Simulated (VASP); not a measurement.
# Mg12H (a cell with a defect) in VASP: single point with PBEsol

Aim: the single point of Mg12H (a cell with a defect) with PBEsol.

Everything below comes from runs of VASP 6.6.1. Logs are shortened: lines on timing, memory, paths and dates and some standing lists are left out, and cuts for length are marked.

### Step 1. The cell of the first run

The cell holds a defect, 13 atoms: a = 6.469 Å, b = 9.703 Å, c = 5.253 Å, α = 90.00°, β = 90.00°, γ = 120.00°.

### Step 2. Single point, PBEsol

The input, INCAR:

```
SYSTEM = Mg12H
PREC = Accurate
ENCUT = 520
EDIFF = 1E-6
ISMEAR = -1
SIGMA = 0.1
LREAL = .False.
LASPH = .True.
NELM = 120
ALGO = Normal
ISIF = 2
LWAVE = .False.
LCHARG = .False.
GGA = PS
NBANDS = 24
GGA_COMPAT = .False.
```

The input, KPOINTS:

```
regular mesh
0
Gamma
  1 1 1
  0 0 0
```

The input, POSCAR:

```
Mg12H
1.0
    6.4687800000      0.0000000000      0.0000000000
   -4.8515850000      8.4031920000      0.0000000000
    0.0000000000      0.0000000000      5.2526600000
Mg H
12 1
Direct
    0.1766791100      0.2306828167      0.2496466552
    0.3291337890      0.1154705260      0.7496251423
    0.1711942052      0.5568404244      0.2494518968
    0.3245656617      0.4326624930      0.7493390016
    0.1659722291      0.8796500187      0.2493013064
    0.3265208383      0.7822370356      0.7494736000
    0.6828294236      0.2286220522      0.2495284294
    0.8528229168      0.1252064692      0.7495998218
    0.6781744600      0.5474013922      0.2494406643
    0.8087216947      0.4283706715      0.7493919271
    0.6624293481      0.8943177783      0.2493751737
    0.8298697501      0.7800052647      0.7493626087
    0.8197269485      0.7709796468      0.2494381894
```

Potentials or basis: VASP PAW PBE potentials, release 64 (Mg, H).

Run with:

```sh
$ cat potpaw_PBE.64/Mg/POTCAR potpaw_PBE.64/H/POTCAR > POTCAR
$ mpirun -np 1 vasp_gam > vasp.out
```

OUTCAR:

```text
SYSTEM = Mg12H
   PREC = Accurate
   ENCUT = 520
   EDIFF = 1E-6
   ISMEAR = -1
   LREAL = .False.
   LASPH = .True.
   NELM = 120
   ISIF = 2
   GGA = PS

 ion  position               nearest neighbor table
   1  0.177  0.231  0.250-   4 3.13   4 3.13   9 3.16   3 3.18   7 3.18   8 3.19   8 3.19   2 3.20
                             2 3.20   7 3.28  11 3.30   5 3.37
   2  0.329  0.115  0.750-  10 3.07   4 3.09   8 3.13   1 3.20   1 3.20   6 3.23  12 3.24   7 3.29
                             5 3.29   7 3.29   5 3.29   8 3.34
   3  0.171  0.557  0.249-   9 3.14   5 3.15   7 3.17   1 3.18  11 3.23   6 3.24   6 3.24   4 3.24
                             4 3.25  10 3.32  10 3.32   9 3.33
   4  0.325  0.433  0.749-   8 3.02   2 3.09   1 3.13   1 3.13  10 3.15   3 3.24   3 3.25   9 3.29
                             9 3.29  10 3.32  12 3.32   6 3.39
   5  0.166  0.880  0.249-  13 1.94   6 3.14   6 3.14  11 3.14   3 3.15   9 3.19  12 3.23  12 3.23
                             2 3.29   2 3.29  11 3.33   7 3.36   1 3.37
   6  0.327  0.782  0.749-   5 3.14   5 3.14  12 3.20   2 3.23  11 3.23  11 3.23   3 3.24   3 3.24
                            12 3.27   8 3.37   4 3.39  10 3.39
   7  0.683  0.229  0.250-   9 3.11  10 3.12  10 3.12   3 3.17  11 3.18   1 3.18   8 3.20   8 3.20
                             1 3.28   2 3.29   2 3.29   5 3.36
   8  0.853  0.125  0.750-   4 3.02  10 3.09   2 3.13   1 3.19   1 3.19   7 3.20   7 3.20  11 3.27
                            11 3.27  12 3.28   2 3.34   6 3.37
   9  0.678  0.547  0.249-  13 1.89   7 3.11   3 3.14  10 3.15  10 3.15   1 3.16   5 3.19  12 3.28
                            12 3.28   4 3.29   4 3.29   3 3.33  11 3.42
  10  0.809  0.428  0.749-   2 3.07   8 3.09   7 3.12   7 3.12   9 3.15   9 3.15   4 3.15   4 3.32
                             3 3.32   3 3.32  12 3.35   6 3.39
  11  0.662  0.894  0.249-  13 1.92   5 3.14   7 3.18   3 3.23   6 3.23   6 3.23  12 3.24  12 3.24
                             8 3.27   8 3.27   1 3.30   5 3.33   9 3.42
  12  0.830  0.780  0.749-   6 3.20   5 3.23   5 3.23  11 3.24  11 3.24   2 3.24   6 3.27   9 3.28
                             9 3.28   8 3.28   4 3.32  10 3.35
  13  0.820  0.771  0.249-   9 1.89  11 1.92   5 1.94

  LATTYP: Found a simple monoclinic cell.
 ALAT       =     6.4687800000
 B/A-ratio  =     0.8120016448
 C/A-ratio  =     1.3228756985
 COS(beta)  =    -0.1889822304

  Lattice vectors:

 A1 = (   6.4687800000,   0.0000000000,   0.0000000000)
 A2 = (   0.0000000000,   0.0000000000,   5.2526600000)
 A3 = (  -1.6171950000,  -8.4031920000,   0.0000000000)

Analysis of symmetry for initial positions (statically):
=====================================================================
 Subroutine PRICEL returns:
 Original cell was already a primitive cell.

 Routine SETGRP: Setting up the symmetry group for a
 simple monoclinic supercell.

 Subroutine GETGRP returns: Found  1 space group operations
 (whereof  1 operations were pure point group operations)
 out of a pool of  4 trial point group operations.

The static configuration has the point symmetry C_1 .

Analysis of symmetry for dynamics (positions and initial velocities):
=====================================================================
 Subroutine PRICEL returns:
 Original cell was already a primitive cell.

 Routine SETGRP: Setting up the symmetry group for a
 simple monoclinic supercell.

 Subroutine GETGRP returns: Found  1 space group operations
 (whereof  1 operations were pure point group operations)
 out of a pool of  4 trial point group operations.

The dynamic configuration has the point symmetry C_1 .

 Subroutine INISYM returns: Found  1 space group operations
 (whereof  1 operations are pure point group operations),
 and found     1 'primitive' translations

----------------------------------------------------------------------------------------

                                     Primitive cell

  volume of cell :     285.5262

  direct lattice vectors                    reciprocal lattice vectors
     6.468780000  0.000000000  0.000000000     0.154588655  0.089251799  0.000000000
    -4.851585000  8.403192000  0.000000000     0.000000000  0.119002398  0.000000000
     0.000000000  0.000000000  5.252660000     0.000000000  0.000000000  0.190379731

  length of vectors
     6.468780000  9.703170245  5.252660000     0.178503602  0.119002398  0.190379731

  position of ions in fractional coordinates (direct lattice)
     0.176679110  0.230682817  0.249646655
     0.329133789  0.115470526  0.749625142
     0.171194205  0.556840424  0.249451897
     0.324565662  0.432662493  0.749339002
     0.165972229  0.879650019  0.249301306
     0.326520838  0.782237036  0.749473600
     0.682829424  0.228622052  0.249528429
     0.852822917  0.125206469  0.749599822
     0.678174460  0.547401392  0.249440664
     0.808721695  0.428370671  0.749391927
     0.662429348  0.894317778  0.249375174
     0.829869750  0.780005265  0.749362609
     0.819726948  0.770979647  0.249438189

  ion indices of the primitive-cell ions
   primitive index   ion index
                 1           1
                 2           2
                 3           3
                 4           4
                 5           5
                 6           6
                 7           7
                 8           8
                 9           9
                10          10
                11          11
                12          12
                13          13

----------------------------------------------------------------------------------------

 KPOINTS: regular mesh

Automatic generation of k-mesh.
 Grid dimensions read from file:
 generate k-points for:    1    1    1

 Generating k-lattice:

  Cartesian coordinates                     Fractional coordinates (reciprocal lattice)
     0.154588655  0.089251799  0.000000000     1.000000000  0.000000000  0.000000000
     0.000000000  0.119002398  0.000000000     0.000000000  1.000000000  0.000000000
     0.000000000  0.000000000  0.190379731     0.000000000  0.000000000  1.000000000

  Length of vectors
     0.178503602  0.119002398  0.190379731

  Shift w.r.t. Gamma in fractional coordinates (k-lattice)
     0.000000000  0.000000000  0.000000000

 Subroutine IBZKPT returns following result:
 ===========================================

 Found      1 irreducible k-points:

 Following reciprocal coordinates:
            Coordinates               Weight
  0.000000  0.000000  0.000000      1.000000
   k-points           NKPTS =      1   k-points in BZ     NKDIM =      1   number of bands    NBANDS=     24
   number of dos      NEDOS =    301   number of ions     NIONS =     13
   total plane-waves  NPLWV = 138240
   dimension x,y,z NGX =    48 NGY =   72 NGZ =   40
   dimension x,y,z NGXF=    96 NGYF=  144 NGZF=   80
   ions per type =              12   1
   NGX,Y,Z   is equivalent  to a cutoff of  12.34, 12.34, 12.66 a.u.
   NGXF,Y,Z  is equivalent  to a cutoff of  24.67, 24.67, 25.32 a.u.
 SYSTEM =  Mg12H
   PREC   = accura    normal or accurate (medium, high low for compatibility)
   ISTART =      0    job   : 0-new  1-cont  2-samecut
   ICHARG =      2    charge: 1-file 2-atom 10-const
   ISPIN  =      1    spin polarized calculation?
   LNONCOLLINEAR =      F non collinear calculations
   LSORBIT =      F    spin-orbit coupling
   LASPH  =      T    aspherical Exc in radial PAW
   ENCUT  =  520.0 eV  38.22 Ry    6.18 a.u.  12.03 18.04  9.77*2*pi/ulx,y,z
   NELM   =    120;   NELMIN=  2; NELMDL= -5     # of ELM steps
   EDIFF  = 0.1E-05   stopping-criterion for ELM
   LREAL  =      F    real-space projection
   EDIFFG = 0.1E-04   stopping-criterion for IOM
   NSW    =      0    number of steps for IOM
   IBRION =     -1    ionic relax: 0-MD 1-quasi-New 2-CG
   NFREE  =      0    steps in history (QN), initial steepest desc. (CG)
   ISIF   =      2    stress and relaxation
   ISYM   =      2    0-nonsym 1-usesym 2-fastsym
   POTIM  = 0.5000    time-step for ionic-motion
   TEBEG  =    0.0;   TEEND  =   0.0 temperature during run
   PSTRESS=    0.0 pullay stress
   NELECT =      25.0000    total number of electrons
   NUPDOWN=      -1.0000    fix difference up-down
   EMIN   =  10.00;   EMAX   =-10.00  energy-range for DOS
   EFERMI =   0.00;   METHOD = LEGACY
   ISMEAR =    -1;   SIGMA  =   0.10  broadening in eV -4-tet -1-fermi 0-gaus
   EFERMI_NEDOS =   21; number of points for ismear=-14 and -15
   IALGO  =     38    algorithm
   IMIX   =      4    mixing-type and parameters
     AMIX     =   0.40;   BMIX     =  1.00
     AMIX_MAG =   1.60;   BMIX_MAG =  1.00
  volume/ion in A,a.u.               =      21.96       148.22
  Fermi-wavevector in a.u.,A,eV,Ry     =   0.726953  1.373741  7.190139  0.528460
  Thomas-Fermi vector in A             =   1.818055
   LORBIT       =      0    0 simple, 1 ext, 2 COOP (PROOUT), +10 PAW based schemes
   GGA     = PS    functional components
   LHFCALC =     F    Hartree Fock is set to
   AEXX    =    0.0000 exact exchange contribution
   IVDW    =     0    specifies the selected vdW correction
   LEPSILON=     F    determine dielectric tensor
   LRPA    =     F    only Hartree local field effects (RPA)
 non-spin polarized calculation
  energy-cutoff  :      520.00
  volume of cell :      285.53
 maximum number of plane-waves:      3840
   NGX = 25   NGY = 37   NGZ = 19

 number of electron      25.0000000 magnetization

 Free energy of the ion-electron system (eV)
  ---------------------------------------------------
  ext. energy  EPLUGINS =         0.00000000
  ---------------------------------------------------
  free energy    TOTEN  =       -18.56397144 eV

  energy without entropy =      -18.17682648  energy(sigma->0) =      -18.37039896

 E-fermi :   2.6804     XC(G=0):  -8.4653

 val. band max:        2.6486382356   @ k =   0.0000   0.0000   0.0000
 cond. band min:       2.8377677976   @ k =   0.0000   0.0000   0.0000
 fundamental gap:      0.1891295620
 Fermi energy:         2.6803912230

 k-point     1 :       0.0000    0.0000    0.0000
  band No.  band energies     occupation
      1      -4.7860      2.00000
      2      -3.1170      2.00000
      3      -2.1979      2.00000
      4      -1.4128      2.00000
      5      -0.6769      2.00000
      6      -0.1648      2.00000
[... 16 lines left out ...]
     23       5.3817      0.00000
     24       5.4508      0.00000

------------------------ aborting loop because EDIFF is reached ----------------------------------------

  FORCE on cell =-STRESS in cart. coord.  units (eV):
  Direction    XX          YY          ZZ          XY          YZ          ZX
  --------------------------------------------------------------------------------------
  -------------------------------------------------------------------------------------
  Total        9.4601174     -6.0526843     -1.4893121    -10.9066845     -0.0009562     -0.0006710
  in kB       53.0836954    -33.9635163     -8.3569986    -61.2008387     -0.0053654     -0.0037652
  external PRESSURE =       3.5877268 kB  Pullay stress =       0.0000000 kB

 VOLUME and BASIS-vectors are now :
 -----------------------------------------------------------------------------
  energy-cutoff  :      520.00
  volume of cell :      285.53
      direct lattice vectors                 reciprocal lattice vectors
     6.468780000  0.000000000  0.000000000     0.154588655  0.089251799  0.000000000
    -4.851585000  8.403192000  0.000000000     0.000000000  0.119002398  0.000000000
     0.000000000  0.000000000  5.252660000     0.000000000  0.000000000  0.190379731

 POSITION                                       TOTAL-FORCE (eV/Angst)
 -----------------------------------------------------------------------------------
      0.02372      1.93847      1.31131        -0.003025     -0.000414     -0.000307
      1.56888      0.97032      3.93753        -0.000590     -0.013156     -0.000028
     -1.59414      4.67924      1.31029         0.002706     -0.018970      0.000117
      0.00044      3.63575      3.93602        -0.003183      0.012428      0.000108
     -3.19406      7.39187      1.30950        -0.022061      0.001531      0.000186
     -1.68290      6.57329      3.93673         0.006996      0.010044     -0.000337
      3.30789      1.92116      1.31069         0.001949      0.004723      0.000026
      4.90927      1.05213      3.93739         0.003793     -0.018028     -0.000099
      1.73120      4.59992      1.31023        -0.006634      0.004574      0.000216
      3.15317      3.59968      3.93630         0.000937      0.009866      0.000029
     -0.05375      7.51512      1.30988         0.019474     -0.001535      0.000175
      1.58398      6.55453      3.93615        -0.008113      0.015179      0.000289
      1.56216      6.47869      1.31021         0.007751     -0.006241     -0.000374
 -----------------------------------------------------------------------------------
    total drift:                               -0.000026     -0.000071     -0.000010

  FREE ENERGIE OF THE ION-ELECTRON SYSTEM (eV)
  ---------------------------------------------------
  free  energy   TOTEN  =       -18.5639714431 eV

  energy  without entropy=      -18.1768264848  energy(sigma->0) =      -18.37039896
```

It took 35 s on 1 thread of Intel Xeon (Emerald Rapids), shared host; peak memory 0.32 GiB.

What came out:

```
Free energy            : -18.5640 eV
Pressure               : 0.4 GPa
Largest force          : 0.022 eV/Å
Band gap on the k mesh : zero (an odd number of electrons rules out a gap without spin polarisation)
```

Forces on the atoms (eV/Å):
```
Mg  -0.003  0.000  0.000
Mg  -0.001 -0.013  0.000
Mg   0.003 -0.019  0.000
Mg  -0.003  0.012  0.000
Mg  -0.022  0.002  0.000
Mg   0.007  0.010  0.000
Mg   0.002  0.005  0.000
Mg   0.004 -0.018  0.000
Mg  -0.007  0.005  0.000
Mg   0.001  0.010  0.000
Mg   0.019 -0.002  0.000
Mg  -0.008  0.015  0.000
H    0.008 -0.006  0.000
```

Levels at points of the mesh, in eV from the Fermi level:
```
           k point  band 10  band 11  band 12  band 13  band 14  band 15  band 16  band 17
(0.00, 0.00, 0.00)    -0.92    -0.37    -0.11    -0.03     0.16     0.37     1.43     1.50
```

Caveat: the k points lie up to 1.20 Å⁻¹ apart, too coarse for converged energies and pressures of a metal; the PAW data sets were made with another functional, which shifts forces and pressure a little.

The gap in the log of VASP goes by the Fermi energy; the results here count the filled bands.